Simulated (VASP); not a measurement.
# PtS2 in VASP: further runs

The runs below take PtS2 through single point, with PBE+D3(BJ).

Program: VASP 6.6.1. These are calculated values, not measurements. Logs are shortened: lines on timing, memory, paths and dates and some standing lists are left out, and cuts for length are marked.

## (1) The cell of the first run

The cell holds a slab with vacuum, 3 atoms: a = 3.683 Å, b = 3.683 Å, c = 30.825 Å, α = 90.00°, β = 90.00°, γ = 120.00°.

## (2) Single point, PBE+D3(BJ)

Input file INCAR:

```
SYSTEM = PtS2
ALGO = Normal
DIPOL = 0.5 0.5 0.500
EDIFF = 1E-6
ENCUT = 520
GGA = PE
IDIPOL = 3
ISIF = 2
ISMEAR = 0
IVDW = 12
LASPH = .TRUE.
LCHARG = .FALSE.
LDIPOL = .TRUE.
LREAL = .FALSE.
LWAVE = .FALSE.
NBANDS = 18
NELM = 100
PREC = Accurate
SIGMA = 0.02
```

Input file KPOINTS:

```
k-points
0
G
  9 9 1
  0 0 0
```

Input file POSCAR:

```
PtS2
1.0
    3.6830000000      0.0000000000      0.0000000000
   -1.8415000000      3.1895715621      0.0000000000
    0.0000000000      0.0000000000     30.8254864268
S Pt
2 1
Direct
    0.6666666667      0.3333333333      0.4590111902
    0.3333333333      0.6666666667      0.5409888098
    0.0000000000      0.0000000000      0.5000000000
```

Potentials or basis: VASP PAW PBE potentials, release 64 (S, Pt).

Launch:

```bash
cat potpaw_PBE.64/S/POTCAR potpaw_PBE.64/Pt/POTCAR > POTCAR
mpirun -np 1 vasp_std > vasp.out
```

OUTCAR:

```text
SYSTEM = PtS2
   EDIFF = 1E-6
   ENCUT = 520
   GGA = PE
   ISIF = 2
   ISMEAR = 0
   IVDW = 12
   LASPH = .TRUE.
   LREAL = .FALSE.
   NELM = 100
   PREC = Accurate
 IVDW          = 12

 ion  position               nearest neighbor table
   1  0.667  0.333  0.459-   3 2.47   3 2.47   3 2.47
   2  0.333  0.667  0.541-   3 2.47   3 2.47   3 2.47
   3  0.000  0.000  0.500-   1 2.47   2 2.47   2 2.47   1 2.47   1 2.47   2 2.47

  LATTYP: Found a hexagonal cell.
 ALAT       =     3.6830000000
 C/A-ratio  =     8.3696677781

  Lattice vectors:

 A1 = (   3.6830000000,   0.0000000000,   0.0000000000)
 A2 = (  -1.8415000000,   3.1895715621,   0.0000000000)
 A3 = (   0.0000000000,   0.0000000000,  30.8254864268)

Analysis of symmetry for initial positions (statically):
=====================================================================
 Subroutine PRICEL returns:
 Original cell was already a primitive cell.

 Routine SETGRP: Setting up the symmetry group for a
 hexagonal supercell.

 Subroutine GETGRP returns: Found 12 space group operations
 (whereof 12 operations were pure point group operations)
 out of a pool of 24 trial point group operations.

The static configuration has the point symmetry D_3d.

Analysis of symmetry for dynamics (positions and initial velocities):
=====================================================================
 Subroutine PRICEL returns:
 Original cell was already a primitive cell.

 Routine SETGRP: Setting up the symmetry group for a
 hexagonal supercell.

 Subroutine GETGRP returns: Found 12 space group operations
 (whereof 12 operations were pure point group operations)
 out of a pool of 24 trial point group operations.

The dynamic configuration has the point symmetry D_3d.

 Subroutine INISYM returns: Found 12 space group operations
 (whereof 12 operations are pure point group operations),
 and found     1 'primitive' translations

----------------------------------------------------------------------------------------

                                     Primitive cell

  volume of cell :     362.1129

  direct lattice vectors                    reciprocal lattice vectors
     3.683000000  0.000000000  0.000000000     0.271517784  0.156760866  0.000000000
    -1.841500000  3.189571562  0.000000000     0.000000000  0.313521732  0.000000000
     0.000000000  0.000000000 30.825486427     0.000000000  0.000000000  0.032440688

  length of vectors
     3.683000000  3.683000000 30.825486427     0.313521732  0.313521732  0.032440688

  position of ions in fractional coordinates (direct lattice)
     0.666666667  0.333333333  0.459011190
     0.333333333  0.666666667  0.540988810
     0.000000000  0.000000000  0.500000000

  ion indices of the primitive-cell ions
   primitive index   ion index
                 1           1
                 2           2
                 3           3

----------------------------------------------------------------------------------------

 KPOINTS: k-points

Automatic generation of k-mesh.
 Grid dimensions read from file:
 generate k-points for:    9    9    1

 Generating k-lattice:

  Cartesian coordinates                     Fractional coordinates (reciprocal lattice)
     0.030168643  0.017417874  0.000000000     0.111111111 -0.000000000  0.000000000
     0.000000000  0.034835748  0.000000000     0.000000000  0.111111111  0.000000000
     0.000000000  0.000000000  0.032440688     0.000000000  0.000000000  1.000000000

  Length of vectors
     0.034835748  0.034835748  0.032440688

  Shift w.r.t. Gamma in fractional coordinates (k-lattice)
     0.000000000  0.000000000  0.000000000

 Subroutine IBZKPT returns following result:
 ===========================================

 Found     12 irreducible k-points:

 Following reciprocal coordinates:
            Coordinates               Weight
  0.000000  0.000000  0.000000      1.000000
  0.111111 -0.000000  0.000000      6.000000
  0.222222 -0.000000  0.000000      6.000000
  0.333333 -0.000000  0.000000      6.000000
  0.444444 -0.000000  0.000000      6.000000
  0.111111  0.111111  0.000000      6.000000
  0.222222  0.111111  0.000000     12.000000
  0.333333  0.111111  0.000000     12.000000
  0.444444  0.111111  0.000000      6.000000
  0.222222  0.222222  0.000000      6.000000
  0.333333  0.222222  0.000000     12.000000
  0.333333  0.333333  0.000000      2.000000
   k-points           NKPTS =     12   k-points in BZ     NKDIM =     12   number of bands    NBANDS=     18
   number of dos      NEDOS =    301   number of ions     NIONS =      3
   total plane-waves  NPLWV = 188160
   dimension x,y,z NGX =    28 NGY =   28 NGZ =  240
   dimension x,y,z NGXF=    56 NGYF=   56 NGZF=  480
   ions per type =               2   1
   NGX,Y,Z   is equivalent  to a cutoff of  12.64, 12.64, 12.94 a.u.
   NGXF,Y,Z  is equivalent  to a cutoff of  25.28, 25.28, 25.89 a.u.
 SYSTEM =  PtS2
   PREC   = accura    normal or accurate (medium, high low for compatibility)
   ISTART =      0    job   : 0-new  1-cont  2-samecut
   ICHARG =      2    charge: 1-file 2-atom 10-const
   ISPIN  =      1    spin polarized calculation?
   LNONCOLLINEAR =      F non collinear calculations
   LSORBIT =      F    spin-orbit coupling
   LASPH  =      T    aspherical Exc in radial PAW
   ENCUT  =  520.0 eV  38.22 Ry    6.18 a.u.   6.85  6.85 57.31*2*pi/ulx,y,z
   NELM   =    100;   NELMIN=  2; NELMDL= -5     # of ELM steps
   EDIFF  = 0.1E-05   stopping-criterion for ELM
   LREAL  =      F    real-space projection
   EDIFFG = 0.1E-04   stopping-criterion for IOM
   NSW    =      0    number of steps for IOM
   IBRION =     -1    ionic relax: 0-MD 1-quasi-New 2-CG
   NFREE  =      0    steps in history (QN), initial steepest desc. (CG)
   ISIF   =      2    stress and relaxation
   ISYM   =      2    0-nonsym 1-usesym 2-fastsym
   POTIM  = 0.5000    time-step for ionic-motion
   TEBEG  =    0.0;   TEEND  =   0.0 temperature during run
   PSTRESS=    0.0 pullay stress
   NELECT =      22.0000    total number of electrons
   NUPDOWN=      -1.0000    fix difference up-down
   EMIN   =  10.00;   EMAX   =-10.00  energy-range for DOS
   EFERMI =   0.00;   METHOD = LEGACY
   ISMEAR =     0;   SIGMA  =   0.02  broadening in eV -4-tet -1-fermi 0-gaus
   EFERMI_NEDOS =   21; number of points for ismear=-14 and -15
   IALGO  =     38    algorithm
   IMIX   =      4    mixing-type and parameters
     AMIX     =   0.40;   BMIX     =  1.00
     AMIX_MAG =   1.60;   BMIX_MAG =  1.00
  volume/ion in A,a.u.               =     120.70       814.55
  Fermi-wavevector in a.u.,A,eV,Ry     =   0.643578  1.216186  5.635430  0.414192
  Thomas-Fermi vector in A             =   1.710623
   LORBIT       =      0    0 simple, 1 ext, 2 COOP (PROOUT), +10 PAW based schemes
   GGA     = PE    functional components
   LHFCALC =     F    Hartree Fock is set to
   AEXX    =    0.0000 exact exchange contribution
   IVDW    =    12    specifies the selected vdW correction
   LEPSILON=     F    determine dielectric tensor
   LRPA    =     F    only Hartree local field effects (RPA)
 non-spin polarized calculation
 Gauss-broadening in eV      SIGMA  =   0.02
  energy-cutoff  :      520.00
  volume of cell :      362.11
 maximum number of plane-waves:      9789
 NGX is ok and might be reduce to    28

 number of electron      22.0000003 magnetization

 dipolmoment           0.000000      0.000000     -0.000000 electrons x Angstroem

 Free energy of the ion-electron system (eV)
  ---------------------------------------------------
  ext. energy  EPLUGINS =         0.00000000
  ---------------------------------------------------
  free energy    TOTEN  =       -15.28573853 eV

  energy without entropy =      -15.28573853  energy(sigma->0) =      -15.28573853

 E-fermi :  -4.5033     XC(G=0):  -2.0843

 val. band max:       -4.6034758059   @ k =   0.1111  -0.0000   0.0000
 cond. band min:      -2.9459611031   @ k =   0.2222  -0.0000   0.0000
 fundamental gap:      1.6575147028
 Fermi energy:        -4.5033265621

 k-point     1 :       0.0000    0.0000    0.0000
  band No.  band energies     occupation
      1     -17.8839      2.00000
      2     -16.0653      2.00000
      3      -9.4574      2.00000
      4      -9.4574      2.00000
      5      -9.1838      2.00000
      6      -7.0203      2.00000
[... 10 lines left out ...]
     17       1.8246      0.00000
     18       2.1341      0.00000

 k-point     2 :       0.1111   -0.0000    0.0000
  band No.  band energies     occupation
      1     -17.7566      2.00000
      2     -16.0886      2.00000
      3      -9.4398      2.00000
      4      -9.3763      2.00000
      5      -9.0638      2.00000
      6      -7.2433      2.00000
[... 10 lines left out ...]
     17       2.1158      0.00000
     18       2.3064      0.00000

 k-point     3 :       0.2222   -0.0000    0.0000
  band No.  band energies     occupation
      1     -17.4060      2.00000
      2     -16.1496      2.00000
      3      -9.3575      2.00000
      4      -9.1806      2.00000
      5      -8.7862      2.00000
      6      -7.9287      2.00000
[... 10 lines left out ...]
     17       2.6105      0.00000
     18       2.8917      0.00000

 k-point     4 :       0.3333   -0.0000    0.0000
  band No.  band energies     occupation
      1     -16.9404      2.00000
      2     -16.2238      2.00000
      3      -9.5355      2.00000
      4      -9.0096      2.00000
      5      -8.7550      2.00000
      6      -7.9869      2.00000
[... 10 lines left out ...]
     17       3.2874      0.00000
     18       3.5632      0.00000

 k-point     5 :       0.4444   -0.0000    0.0000
  band No.  band energies     occupation
      1     -16.5724      2.00000
      2     -16.2822      2.00000
      3     -10.1031      2.00000
      4      -8.9530      2.00000
      5      -8.3047      2.00000
      6      -7.8008      2.00000
[... 10 lines left out ...]
     17       4.0680      0.00000
     18       4.7914      0.00000

 k-point     6 :       0.1111    0.1111    0.0000
  band No.  band energies     occupation
      1     -17.5171      2.00000
      2     -16.1308      2.00000
      3      -9.3732      2.00000
      4      -9.2468      2.00000
      5      -8.8616      2.00000
      6      -7.5333      2.00000
[... 10 lines left out ...]
     17       2.4693      0.00000
     18       2.7116      0.00000

 k-point     7 :       0.2222    0.1111    0.0000
  band No.  band energies     occupation
      1     -17.1041      2.00000
      2     -16.1981      2.00000
      3      -9.2645      2.00000
      4      -9.1273      2.00000
      5      -8.7186      2.00000
      6      -8.0230      2.00000
[... 10 lines left out ...]
     17       3.1669      0.00000
     18       3.3645      0.00000

 k-point     8 :       0.3333    0.1111    0.0000
  band No.  band energies     occupation
      1     -16.6728      2.00000
      2     -16.2630      2.00000
      3      -9.7578      2.00000
      4      -9.0186      2.00000
      5      -8.4953      2.00000
      6      -7.8107      2.00000
[... 10 lines left out ...]
     17       3.7982      0.00000
     18       4.2688      0.00000

 k-point     9 :       0.4444    0.1111    0.0000
  band No.  band energies     occupation
      1     -16.4693      2.00000
      2     -16.2984      2.00000
      3     -10.0723      2.00000
      4      -8.9993      2.00000
      5      -8.1036      2.00000
      6      -7.8234      2.00000
[... 10 lines left out ...]
     17       4.4512      0.00000
     18       4.5709      0.00000

 k-point    10 :       0.2222    0.2222    0.0000
  band No.  band energies     occupation
      1     -16.7138      2.00000
      2     -16.2549      2.00000
      3      -9.4216      2.00000
      4      -9.0270      2.00000
      5      -8.6457      2.00000
      6      -7.9600      2.00000
[... 10 lines left out ...]
     17       4.0795      0.00000
     18       4.1499      0.00000

 k-point    11 :       0.3333    0.2222    0.0000
  band No.  band energies     occupation
      1     -16.4178      2.00000
      2     -16.2974      2.00000
      3      -9.6894      2.00000
      4      -9.0430      2.00000
      5      -8.5278      2.00000
      6      -7.7939      2.00000
[... 10 lines left out ...]
     17       4.5094      0.00000
     18       4.9791      0.00000

 k-point    12 :       0.3333    0.3333    0.0000
  band No.  band energies     occupation
      1     -16.3111      2.00000
      2     -16.3111      2.00000
      3      -9.3800      2.00000
      4      -9.0535      2.00000
      5      -9.0535      2.00000
      6      -7.6655      2.00000
[... 10 lines left out ...]
     17       4.7259      0.00000
     18       4.7266      0.00000

------------------------ aborting loop because EDIFF is reached ----------------------------------------

 vacuum level on the upper side and lower side of the slab       (xc-potential included)        -0.063        -0.063

 Edisp (eV)   -0.75894

 E8    (eV) :    -0.3271

  FORCE on cell =-STRESS in cart. coord.  units (eV):
  Direction    XX          YY          ZZ          XY          YZ          ZX
  --------------------------------------------------------------------------------------
  -------------------------------------------------------------------------------------
  Total      -4.98620    -4.98620    -2.78377     0.00000    -0.00000     0.00000
  in kB     -22.06154   -22.06154   -12.31685     0.00000    -0.00000     0.00000
  external pressure =      -18.81 kB  Pullay stress =        0.00 kB

 VOLUME and BASIS-vectors are now :
 -----------------------------------------------------------------------------
  energy-cutoff  :      520.00
  volume of cell :      362.11
      direct lattice vectors                 reciprocal lattice vectors
     3.683000000  0.000000000  0.000000000     0.271517784  0.156760866  0.000000000
    -1.841500000  3.189571562  0.000000000     0.000000000  0.313521732  0.000000000
     0.000000000  0.000000000 30.825486427     0.000000000  0.000000000  0.032440688

 POSITION                                       TOTAL-FORCE (eV/Angst)
 -----------------------------------------------------------------------------------
      1.84150      1.06319     14.14924        -0.000000     -0.000000      1.090726
     -0.00000      2.12638     16.67624         0.000000      0.000000     -1.090726
      0.00000      0.00000     15.41274         0.000000      0.000000      0.000000
 -----------------------------------------------------------------------------------
    total drift:                               -0.000000      0.000000     -0.000000

  FREE ENERGIE OF THE ION-ELECTRON SYSTEM (eV)
  ---------------------------------------------------
  free  energy   TOTEN  =       -16.0446781987 eV

  energy  without entropy=      -16.0446781987  energy(sigma->0) =      -16.04467820

 vacuum level on the upper side and lower side of the slab         1.831         1.831
```

Run time: 94 s. Hardware: 1 thread of Intel Xeon Platinum 8559C (Emerald Rapids), shared host; peak memory 0.47 GiB.

What came out:

| Property | Result |
| --- | --- |
| Free energy | -16.0447 eV |
| Largest force | 1.091 eV/Å |
| Band gap on the k mesh | 1.66 eV (least direct gap 1.70 eV) |
| Dispersion energy per atom | -0.253 eV |

Forces on the atoms (eV/Å):
```
S    0.000  0.000  1.091
S    0.000  0.000 -1.091
Pt   0.000  0.000  0.000
```

Caveat: spin-orbit coupling is left out, which moves the levels of the heavy elements.

(Part 1 of 3 ends here.)
